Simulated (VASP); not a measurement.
ZnF2:

```
CELL_PARAMETERS angstrom
0.00000 2.49265 2.49265
2.49265 0.00000 2.49265
2.49265 2.49265 0.00000
ATOMIC_POSITIONS crystal
Zn 0.00000 0.00000 0.00000
F 0.25000 0.25000 0.25000
F 0.75000 0.75000 0.75000
```

Base run:

* Program: VASP 6.6.1
* Functional: PBE
* Potentials or basis: VASP PAW PBE potentials, release 64 (Zn, F)
* Cutoff: 600 eV
* k mesh: 6 × 6 × 6
* Occupations: gaussian, width 0.01 eV
* Spin: no spin polarisation

Its results: band gap on the k mesh 3.54 eV, indirect (least direct gap 4.19 eV); pressure 7.5 GPa.

Q: The run is repeated on the same cell with these changes: functional from PBE to LDA; potentials or basis from VASP PAW PBE potentials, release 64 (Zn, F) to VASP PAW LDA potentials, release 64 (Zn, F). What comes out?

A: Band gap on the k mesh 3.32 eV, indirect (least direct gap 4.01 eV); pressure -5.9 GPa.

A k mesh can miss the band edges.

Wall time of the runs with 3 atoms in the input: LDA single point, 19 s; PBE single point, 27 s. They ran on one MPI rank of Intel Xeon 8259CL. Launch command: `mpirun -np 1 vasp_std > vasp.out`. This isn't a like-for-like benchmark. The hosts were shared with other jobs, which can slow a run.
